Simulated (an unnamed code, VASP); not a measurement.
# Two plane-wave programs on Ba2S

```
CELL_PARAMETERS angstrom
5.58053 0.00000 0.00000
0.00000 7.67531 0.00000
0.00000 0.00000 5.50398
ATOMIC_POSITIONS crystal
Ba 0.25000 0.76907 0.25004
Ba 0.25000 0.23093 0.25004
Ba 0.75000 0.76907 0.74996
Ba 0.75000 0.23093 0.74996
S 0.25000 0.00000 0.75005
S 0.75000 0.00000 0.24995
```

Alike in both runs: functional PBE; k mesh 2 × 4 × 4; occupations gaussian, width 0.1 eV; no spin polarisation.

The unnamed code relaxed the structure, and its values are those at the end. VASP's run is a single point on that final structure, the one shown.

|  | VASP | unnamed code |
| --- | --- | --- |
| version | VASP 6.6.1 | unnamed code |
| potentials or method | VASP PAW PBE potentials, release 64 (Ba_sv, S) | scalar-relativistic, plane waves, PAW |
| plane-wave cutoff (eV) | 520 | 420 |
| valence electrons in the cell | 52 | 52 |

```csv
,VASP,unnamed code,unnamed code less VASP
gap on the k mesh at the Fermi level (eV),none,none,-
pressure (GPa),0.5,0.0,-0.53
rms of the force components (eV/Å),0.063,0.014,-0.0490
```

A gap of «none» marks a metal or a gap that the smearing closes. The functional is the same, so the differences come from potentials, cutoffs and numerics.

The k mesh is coarse, so the values compare programs but aren't converged. Spin-orbit coupling is off throughout.

How long it took:

- unnamed code: 279 s of wall time on 1 thread of an Arm Neoverse V1, started by `dft run input.yaml --threads 1 --pin off --max-ram 2560MiB --backend cpu --events-out ev --progress --plain --runs-dir out`.

Each run was timed once on a shared host, so it is rough. The unnamed code's time covers its whole relaxation, of 22 steps. The unnamed code was a development build.
